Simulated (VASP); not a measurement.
Write the native input for VASP 6.6.1 that does the following.

```yaml
Task: single point
Functional: PBEsol
Potentials_or_basis: VASP PAW PBE potentials, release 64 (Ta_pv, B, Mo_sv)
Cutoff: 520 eV
k_mesh: 14 × 14 × 14
Occupations: gaussian, width 0.1 eV
Spin: no spin polarisation
Dipole_correction: no
Further_INCAR_settings: ALGO = Normal; EDIFF = 1e-06; NBANDS = 24
```

The structure of TaB2Mo lies in POSCAR:

```
TaB2Mo
1.0
    3.0775265211      0.0000000000      0.0000000000
    0.0000000000      1.4911369406      4.2722300904
    0.0000000000     -1.6625150918      4.3366942680
Ta B Mo
1 2 1
Direct
    0.0000000000      0.1248871943      0.1792852834
    0.5000000000      0.5689958522      0.5441771508
    0.0000000000      0.3900487528      0.4494195474
    0.5000000000      0.9160682008      0.8271180183
```

This cell differs from its parent crystal: strained and its atoms moved.

These files were run (other wordings do the same):

INCAR

```
SYSTEM = TaB2Mo
  ALGO = Normal
  EDIFF = 1E-6
  ENCUT = 520
  GGA = PS
  ISIF = 2
  ISMEAR = 0
  LASPH = .True.
  LCHARG = .False.
  LREAL = .False.
  LWAVE = .False.
  NBANDS = 24
  NELM = 100
  PREC = Accurate
  SIGMA = 0.1
```

KPOINTS

```
k-points
0
Gamma
  14 14 14
  0 0 0
```

Potentials or basis: VASP PAW PBE potentials, release 64 (Ta_pv, B, Mo_sv).

Launch:

```bash
$ cat potpaw_PBE.64/Ta_pv/POTCAR potpaw_PBE.64/B/POTCAR potpaw_PBE.64/Mo_sv/POTCAR > POTCAR
$ mpirun -np 1 vasp_std > vasp.out
```

Results of the run:

* Pressure: 17.3 GPa
* Largest force: 5.850 eV/Å

Caveat: the cell differs from its parent crystal (strained and its atoms moved); the PAW data sets were made with another functional, which shifts forces and pressure a little.

It took 26 min on 1 thread of AMD EPYC 7R43 64-Core Processor (Zen 3), on a shared host, peak memory 0.81 GiB.
